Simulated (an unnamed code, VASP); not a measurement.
## Two plane-wave programs on Ta

```xyz
1
Lattice="0.0000 2.0707 2.0707 2.0707 0.0000 2.0707 2.0707 2.0707 0.0000" Properties=species:S:1:pos:R:3 pbc="T T T"
Ta    0.0000    0.0000    0.0000
```

Alike in both runs: functional LDA; k mesh 13 × 13 × 13; occupations fermi-dirac, width 0.1 eV; no spin polarisation.

The unnamed code relaxed the structure, and its values are those at the end. VASP's run is a single point on that final structure, the one shown.

|  | VASP | unnamed code |
| --- | --- | --- |
| version | VASP 6.6.1 | unnamed code |
| potentials or method | VASP PAW LDA potentials, release 64 (Ta_pv), cutoff 520 eV | plane waves (420 eV) with PAW, scalar-relativistic |
| valence electrons in the cell | 11 | 13 |

```tsv
	VASP	unnamed code	unnamed code less VASP
pressure (GPa)	0.8	0.0	-0.78
```

LDA's correlation is that of Perdew and Zunger in VASP and of Perdew and Wang (1992) in the unnamed code. VASP's potentials hold 11 valence electrons a cell and the unnamed code's 13, so a difference there can come from the potentials and not from the codes.

Neither program's run includes spin-orbit coupling.

Cost of the runs:

|  | unnamed code | VASP |
| --- | --- | --- |
| wall time | 2 s | not given |
| run on | 2 threads | 1 core |
| processor | Arm Neoverse V2 | Intel Xeon 8259CL |
| launch command | `dft run input.yaml --threads 2 --pin off --max-ram 5120MiB --backend cpu --events-out ev --progress --plain --runs-dir out` | `mpirun -np 1 vasp_std > vasp.out` |

Each time is that of a single run on a shared host, so it is rough. The unnamed code's time covers its whole relaxation, of 5 steps. The unnamed code was a development build.
